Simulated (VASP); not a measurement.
# BN (R3m) in VASP: a series of runs

BN is run at these levels: LDA; tasks: vibrations by perturbation theory.

Everything below comes from runs of VASP 6.6.1. Logs are shortened: lines on timing, memory, paths and dates and some standing lists are left out, and cuts for length are marked.

## 1. The cell of the first run

It takes space group R3m (No. 160, trigonal). Conventional cell: a = 2.468 Å, b = 2.468 Å, c = 8.250 Å, α = 90.00°, β = 90.00°, γ = 120.00°. B (site symmetry 3m) has 3 N at 1.43 Å within 1.9 Å. N (site symmetry 3m) has 3 B at 1.43 Å within 1.9 Å.

## 2. Vibrations by perturbation theory, LDA

INCAR reads:

```
PREC = Accurate ; ENCUT = 520
EDIFF = 1E-8 ; ISMEAR = 0
SIGMA = 0.01 ; LREAL = False
LASPH = True ; NELM = 100
ALGO = Normal ; ISIF = 2
LWAVE = False ; LCHARG = True
NBANDS = 11 ; IBRION = 8
NSW = 1 ; LEPSILON = True
```

KPOINTS reads:

```
Automatic mesh
0
Gamma
  12 12 12
```

POSCAR reads:

```
BN
1.0
    2.4568267497      0.0024316444     -0.2362105410
   -1.2191679479      2.1329856773      0.2362215611
   -0.9685522542     -0.8650285685      2.8119133542
B N
1 1
Direct
    0.9932614398      0.9925353475     -0.0028172127
    0.6548875602      0.3233486525      0.9896222127
```

Potentials or basis: VASP PAW LDA potentials, release 64 (B, N).

Run with:

```
cat potpaw_LDA.64/B/POTCAR potpaw_LDA.64/N/POTCAR > POTCAR
mpirun -np 1 vasp_std > vasp.out
```

OUTCAR:

```text
PREC = Accurate
   ENCUT = 520
   EDIFF = 1E-8
   ISMEAR = 0
   LREAL = False
   LASPH = True
   NELM = 100
   ISIF = 2
   IBRION = 8
   NSW = 1
   LEPSILON = True

 ion  position               nearest neighbor table
   1  0.993  0.993  0.997-   2 1.43   2 1.43   2 1.43
   2  0.655  0.323  0.990-   1 1.43   1 1.43   1 1.43

  LATTYP: Found a trigonal (rhomboedric) cell.
 ALAT       =     3.0972931093
 COS(alpha) =     0.6824943281

  Lattice vectors:

 A1 = (   0.2691065476,   1.2703887532,   2.8119243743)
 A2 = (  -0.9685522542,  -0.8650285685,   2.8119133542)
 A3 = (   1.4882744955,  -0.8625969241,   2.5757028132)

Analysis of symmetry for initial positions (statically):
=====================================================================
 Subroutine PRICEL returns:
 Original cell was already a primitive cell.

 Routine SETGRP: Setting up the symmetry group for a
 trigonal (rhombohedral) supercell.

 Subroutine GETGRP returns: Found  6 space group operations
 (whereof  1 operations were pure point group operations)
 out of a pool of 12 trial point group operations.

The static configuration has the point symmetry C_1 .
 The point group associated with its full space group is C_3v.

Analysis of symmetry for dynamics (positions and initial velocities):
=====================================================================
 Subroutine PRICEL returns:
 Original cell was already a primitive cell.

 Routine SETGRP: Setting up the symmetry group for a
 trigonal (rhombohedral) supercell.

 Subroutine GETGRP returns: Found  6 space group operations
 (whereof  1 operations were pure point group operations)
 out of a pool of 12 trial point group operations.

The dynamic configuration has the point symmetry C_1 .
 The point group associated with its full space group is C_3v.

 Subroutine INISYM returns: Found  6 space group operations
 (whereof  1 operations are pure point group operations),
 and found     1 'primitive' translations

----------------------------------------------------------------------------------------

                                     Primitive cell

  volume of cell :      14.5082

  direct lattice vectors                    reciprocal lattice vectors
     2.456826750  0.002431644 -0.236210541     0.427490295  0.220523875  0.215087048
    -1.219167948  2.132985677  0.236221561     0.013612403  0.460402221  0.146322218
    -0.968552254 -0.865028568  2.811913354     0.034767135 -0.020152423  0.361405647

  length of vectors
     2.468157007  2.468157007  3.097293109     0.526916663  0.483286348  0.363632941

  position of ions in fractional coordinates (direct lattice)
     0.993261440  0.992535348  0.997182787
     0.654887560  0.323348653  0.989622213

  ion indices of the primitive-cell ions
   primitive index   ion index
                 1           1
                 2           2

----------------------------------------------------------------------------------------

 KPOINTS: Automatic mesh

Automatic generation of k-mesh.
 Grid dimensions read from file:
 generate k-points for:   12   12   12

 Generating k-lattice:

[... 487 lines left out ...]
  ---------------------------------------------------
  free energy    TOTEN  =        -0.18683598 eV

  energy without entropy =       -0.18683598

------------------------ aborting loop because EDIFF is reached ----------------------------------------

--------------------------------------- Ionic step        2  -------------------------------------------

------------------------ aborting loop because EDIFF is reached ----------------------------------------

--------------------------------------- Ionic step        3  -------------------------------------------

------------------------ aborting loop because EDIFF is reached ----------------------------------------

 PIEZOELECTRIC TENSOR FIELD DIRECTION 3  (e Angst)
 -----------------------------------------------------------------------------
     0.09827  0.12031 -0.05343           (  0.00046  0.00091 -0.00029)
     0.12031  0.23612  0.03097           (  0.00091  0.00150  0.00017)
    -0.05343  0.03097 -0.45998           ( -0.00029  0.00017 -0.00251)

 PIEZOELECTRIC TENSOR FIELD DIRECTION 3  (C/m^2)
 -----------------------------------------------------------------------------
     0.10852  0.13286 -0.05901
     0.13286  0.26075  0.03420
    -0.05901  0.03420 -0.50797

--------------------------------------- Ionic step        4  -------------------------------------------

------------------------ aborting loop because EDIFF is reached ----------------------------------------

[... ionic steps 5 to 6 ...]

--------------------------------------- Ionic step        7  -------------------------------------------

 Free energy of the ion-electron system (eV)
  ---------------------------------------------------
  ---------------------------------------------------
  free energy    TOTEN  =        -0.23363586 eV

  energy without entropy =       -0.23363586

------------------------ aborting loop because EDIFF is reached ----------------------------------------

 INTERNAL STRAIN TENSOR  FOR ION    2  DIRECTION 1   (eV/Angst):
 -----------------------------------------------------------------------------
    -0.12917-15.25794 -0.31435
   -15.26677  0.01261  1.45532
    -0.15272  1.45859  0.30463

 MACROSCOPIC STATIC DIELECTRIC TENSOR (including local field effects in DFT)
 ------------------------------------------------------
           5.461206     0.008969    -0.160789
           0.008969     5.471480     0.093199
          -0.160789     0.093199     3.805101
 ------------------------------------------------------

 PIEZOELECTRIC TENSOR (including local field effects)  for field in x, y, z        (e  Angst)
          XX          YY          ZZ          XY          YZ          ZX
  --------------------------------------------------------------------------------
  x     0.01250     0.01910    -0.04368    -1.21084     0.12040    -0.00829
  y    -1.21678     1.19846     0.02532     0.00886     0.12967     0.12040
  z     0.09814     0.23611    -0.45983     0.12040     0.03126    -0.05392

 PIEZOELECTRIC TENSOR (including local field effects)  for field in x, y, z        (C/m^2)
          XX          YY          ZZ          XY          YZ          ZX
  --------------------------------------------------------------------------------
  x     0.01380     0.02109    -0.04824    -1.33717     0.13296    -0.00916
  y    -1.34372     1.32349     0.02796     0.00978     0.14320     0.13296
  z     0.10838     0.26074    -0.50781     0.13296     0.03452    -0.05954

 BORN EFFECTIVE CHARGES (including local field effects) (in |e|, cummulative output)
 ---------------------------------------------------------------------------------
 ion    1
    1     2.63736     0.00781    -0.13998
    2     0.00781     2.64630     0.08114
    3    -0.13998     0.08114     1.19563
 ion    2
    1    -2.63736    -0.00781     0.13998
    2    -0.00781    -2.64630    -0.08114
    3     0.13998    -0.08114    -1.19563

 INTERNAL STRAIN TENSOR FOR ION    2 for displacements in x,y,z  (eV/Angst):
          X           Y           Z          XY          YZ          ZX
  --------------------------------------------------------------------------------
  x    -0.11898     0.00249     0.30456   -15.25806     1.45633    -0.31274
  y   -15.20147    15.26896    -0.17651     0.08485     1.51484     1.45633
  z    -1.16886     0.49994     2.62406     1.45633    -0.22425     0.40220

 SECOND DERIVATIVES (NOT SYMMETRIZED)
 ------------------------------------
               1X          1Y          1Z          2X          2Y          2Z
  1X   -45.516228   -0.186793    3.349335   45.516228    0.186793   -3.349335
  1Y    -0.186793  -45.730212   -1.941409    0.186793   45.730212    1.941409
  1Z     3.349335   -1.941409  -11.021487   -3.349335    1.941409   11.021487
  2X    45.506619    0.186888   -3.351035  -45.506619   -0.186888    3.351035
  2Y     0.186888   45.720712    1.942394   -0.186888  -45.720712   -1.942394
  2Z    -3.351035    1.942394   10.994374    3.351035   -1.942394  -10.994374

 Eigenvectors and eigenvalues of the dynamical matrix
 ----------------------------------------------------

   1 f  =   42.851377 THz   269.243141 2PiTHz 1429.368074 cm-1   177.218975 meV
             X         Y         Z           dx          dy          dz
      0.264380  1.256887  2.803831     0.376698    0.649948    0.000004
      0.256228 -0.164761  2.704422    -0.330980   -0.571068   -0.000003
[... 21 lines left out ...]
   6 f/i=    0.013186 THz     0.082852 2PiTHz    0.439849 cm-1     0.054534 meV
             X         Y         Z           dx          dy          dz
      0.264380  1.256887  2.803831     0.063068   -0.036557    0.655567
      0.256228 -0.164761  2.704422     0.071865   -0.041656    0.747007

--------------------------------------------------------------------------------------------------------

 MACROSCOPIC STATIC DIELECTRIC TENSOR IONIC CONTRIBUTION
 ------------------------------------------------------
           1.909653     0.001468    -0.026304
           0.001468     1.911334     0.015247
          -0.026304     0.015247     1.638679
 ------------------------------------------------------

 ELASTIC MODULI CONTR FROM IONIC RELAXATION (kBar)
 Direction    XX          YY          ZZ          XY          YZ          ZX
 --------------------------------------------------------------------------------
 XX        -554.1671    552.6597      8.4989      2.8965     53.5383     54.5366
 YY         552.6597   -556.4286     11.1348     -4.8717    -54.7134    -52.5231
 ZZ           8.4989     11.1348    -73.1198      2.3021      4.5791     -7.8861
 XY           2.8965     -4.8717      2.3021   -559.0005     53.3223    -11.9895
 YZ          53.5383    -54.7134      4.5791     53.3223    -10.7459     -3.5993
 ZX          54.5366    -52.5231     -7.8861    -11.9895     -3.5993     -6.3026
 --------------------------------------------------------------------------------

 PIEZOELECTRIC TENSOR IONIC CONTR  for field in x, y, z        (C/m^2)
          XX          YY          ZZ          XY          YZ          ZX
  --------------------------------------------------------------------------------
  x     0.00954     0.00201    -0.03430     0.96852    -0.09148     0.01642
  y     0.96369    -0.97038     0.01988    -0.00561    -0.09572    -0.09148
  z     0.09561    -0.00922    -0.32296    -0.09148     0.02430    -0.04262
```

Wall time 4.5 min (1 thread of Intel Xeon 6975P-C (Granite Rapids), shared host); peak memory 0.39 GiB.

Results:

```yaml
Electronic_dielectric_tensor_diagonal: 5.46, 5.47, 3.81
Born_charges_mean_of_the_diagonal: B +2.16; N -2.16 e
Highest_phonon_frequency_at_Γ_LO-TO_splitting_left_out: 1429 cm⁻¹
```

Phonon frequencies in cm⁻¹ (negative: imaginary):
| q point | frequencies |
| --- | --- |
| (0.000, 0.000, 0.000) | 0 0 0 687 1429 1429 |

Electronic dielectric tensor:
```
 5.46  0.01 -0.16
 0.01  5.47  0.09
-0.16  0.09  3.81
```

Born effective charge tensors (e):
atom 1, B
```
 2.64  0.01 -0.14
 0.01  2.65  0.08
-0.14  0.08  1.20
```
atom 2, N
```
-2.64 -0.01  0.14
-0.01 -2.65 -0.08
 0.14 -0.08 -1.20
```

Caveat: the cell stands under pressure or tension, which shifts response properties.

## 3. Vibrations by perturbation theory, LDA

This run uses another cell than the first one, of 9.09 Å³/atom.

INCAR reads:

```
SYSTEM = BN
PREC = Accurate
ENCUT = 520
EDIFF = 1E-8
ISMEAR = 0
SIGMA = 0.01
LREAL = .False.
LASPH = .True.
NELM = 80
ALGO = Normal
ISIF = 2
LWAVE = .False.
LCHARG = .False.
IBRION = 8
NSW = 1
LEPSILON = .True.
```

KPOINTS reads:

```
regular mesh
0
Gamma
  12 12 12
  0 0 0
```

POSCAR reads:

```
BN
1.0
    2.4793867616      0.0024518137     -0.2383816195
   -1.2303649310      2.1525709185      0.2383927406
   -0.9195613679     -0.9065218971      3.4406464226
B N
1 1
Direct
    0.9909532542      0.9913813991     -0.0062793467
    0.6571957458      0.3245026009      0.9930843467
```

Potentials or basis: VASP PAW LDA potentials, release 64 (B, N).

Run with:

```
cat potpaw_LDA.64/B/POTCAR potpaw_LDA.64/N/POTCAR > POTCAR
mpirun -np 1 vasp_std > vasp.out
```

OUTCAR:

```text
SYSTEM = BN
   PREC = Accurate
   ENCUT = 520
   EDIFF = 1E-8
   ISMEAR = 0
   LREAL = .False.
   LASPH = .True.
   NELM = 80
   ISIF = 2
   IBRION = 8
   NSW = 1
   LEPSILON = .True.

 ion  position               nearest neighbor table
   1  0.991  0.991  0.994-   2 1.44   2 1.44   2 1.44
   2  0.657  0.325  0.993-   1 1.44   1 1.44   1 1.44

  LATTYP: Found a base centered monoclinic cell.
 ALAT       =     4.3142303573
 B/A-ratio  =     0.5773495240
 C/A-ratio  =     0.8518091899
 COS(beta)  =    -0.3912905781

  Lattice vectors:

 A1 = (  -1.2303649310,   2.1525709185,   0.2383927406)
 A2 = (  -2.4793867616,  -0.0024518137,   0.2383816195)
 A3 = (   1.5598253937,  -0.9040700834,   3.2022648031)

Analysis of symmetry for initial positions (statically):
=====================================================================
 Subroutine PRICEL returns:
 Original cell was already a primitive cell.

 Routine SETGRP: Setting up the symmetry group for a
 base centered monoclinic supercell.

 Subroutine GETGRP returns: Found  2 space group operations
 (whereof  1 operations were pure point group operations)
 out of a pool of  4 trial point group operations.

The static configuration has the point symmetry C_1 .
 The point group associated with its full space group is C_1h.

Analysis of symmetry for dynamics (positions and initial velocities):
=====================================================================
 Subroutine PRICEL returns:
 Original cell was already a primitive cell.
[... 536 lines left out ...]

 PIEZOELECTRIC TENSOR (including local field effects)  for field in x, y, z        (C/m^2)
          XX          YY          ZZ          XY          YZ          ZX
  --------------------------------------------------------------------------------
  x    -0.00888     0.00518     0.00162    -1.09991     0.10653    -0.04574
  y    -1.10057     1.10272    -0.00094     0.00404     0.07632     0.10653
  z    -0.03363     0.08858    -0.07778     0.10665    -0.00039     0.00068

 BORN EFFECTIVE CHARGES (including local field effects) (in |e|, cummulative output)
 ---------------------------------------------------------------------------------
 ion    1
    1     2.67391     0.01065    -0.19088
    2     0.01065     2.68610     0.11064
    3    -0.19071     0.11054     0.70830
 ion    2
    1    -2.67391    -0.01065     0.19088
    2    -0.01065    -2.68610    -0.11064
    3     0.19071    -0.11054    -0.70830

 INTERNAL STRAIN TENSOR FOR ION    2 for displacements in x,y,z  (eV/Angst):
          X           Y           Z          XY          YZ          ZX
  --------------------------------------------------------------------------------
  x    -0.16335     0.01226     0.16886   -13.13017     1.27022    -0.72552
  y   -13.12221    13.20977    -0.09786     0.06282     0.74288     1.25954
  z    -0.80565     0.66388     0.34839     1.28244    -0.10625     0.18171

 SECOND DERIVATIVES (NOT SYMMETRIZED)
 ------------------------------------
               1X          1Y          1Z          2X          2Y          2Z
  1X   -42.439801   -0.149528    2.800213   42.439801    0.149528   -2.800213
  1Y    -0.149528  -42.611094   -1.623115    0.149528   42.611094    1.623115
  1Z     2.800877   -1.623500  -13.597476   -2.800877    1.623500   13.597476
  2X    42.442057    0.150308   -2.800804  -42.442057   -0.150308    2.800804
  2Y     0.150308   42.614244    1.623458   -0.150308  -42.614244   -1.623458
  2Z    -2.802144    1.624235   13.597346    2.802144   -1.624235  -13.597346

 Eigenvectors and eigenvalues of the dynamical matrix
 ----------------------------------------------------

   1 f  =   41.366970 THz   259.916338 2PiTHz 1379.853593 cm-1   171.079965 meV
             X         Y         Z           dx          dy          dz
      0.323408  1.235619  3.419154    -0.645931    0.374372    0.083008
      0.316984 -0.200127  3.337548     0.567609   -0.328978   -0.072952
[... 21 lines left out ...]
   6 f/i=    0.000865 THz     0.005435 2PiTHz    0.028853 cm-1     0.003577 meV
             X         Y         Z           dx          dy          dz
      0.323408  1.235619  3.419154     0.331009    0.571113    0.000003
      0.316984 -0.200127  3.337548     0.376676    0.649906    0.000003

--------------------------------------------------------------------------------------------------------

 MACROSCOPIC STATIC DIELECTRIC TENSOR IONIC CONTRIBUTION
 ------------------------------------------------------
           1.677796     0.007345    -0.127076
           0.007345     1.686210     0.073659
          -0.127076     0.073659     0.368070
 ------------------------------------------------------

 ELASTIC MODULI CONTR FROM IONIC RELAXATION (kBar)
 Direction    XX          YY          ZZ          XY          YZ          ZX
 --------------------------------------------------------------------------------
 XX        -351.3575    353.3686     -1.8559     -5.5032     19.4658     34.0249
 YY         353.3686   -355.5999      2.2876      1.7999    -19.2549    -34.3936
 ZZ          -1.8559      2.2876     -0.9117      3.6170     -0.1722      0.3057
 XY          -5.5032      1.7999      3.6170   -359.6437     34.3144    -19.4996
 YZ          19.4658    -19.2549     -0.1722     34.3144     -4.3009      0.0160
 ZX          34.0249    -34.3936      0.3057    -19.4996      0.0160     -4.4179
 --------------------------------------------------------------------------------

 PIEZOELECTRIC TENSOR IONIC CONTR  for field in x, y, z        (C/m^2)
          XX          YY          ZZ          XY          YZ          ZX
  --------------------------------------------------------------------------------
  x     0.00898    -0.00069    -0.00907     0.73010    -0.06940     0.03965
  y     0.72372    -0.72853     0.00525     0.00678    -0.03978    -0.07021
  z     0.04387    -0.03766    -0.01531    -0.07115     0.00568    -0.00970
```

Wall time 16 min (1 thread of Intel Xeon Platinum 8259CL at 2.50GHz (Skylake/Cascade Lake), shared host); peak memory 0.55 GiB.

Results:

```
Electronic dielectric tensor (diagonal)                 : 4.77, 4.79, 2.66
Born charges (mean of the diagonal)                     : B +2.02; N -2.02 e
Highest phonon frequency at Γ, LO-TO splitting left out : 1380 cm⁻¹
```

Phonon frequencies in cm⁻¹ (negative: imaginary):
```tsv
q point	frequencies
(0.000, 0.000, 0.000)	0 0 0 768 1380 1380
```

Electronic dielectric tensor:
```
 4.77  0.01 -0.21
 0.01  4.79  0.12
-0.21  0.12  2.66
```

Born effective charge tensors (e):
atom 1, B
```
 2.67  0.01 -0.19
 0.01  2.69  0.11
-0.19  0.11  0.71
```
atom 2, N
```
-2.67 -0.01  0.19
-0.01 -2.69 -0.11
 0.19 -0.11 -0.71
```
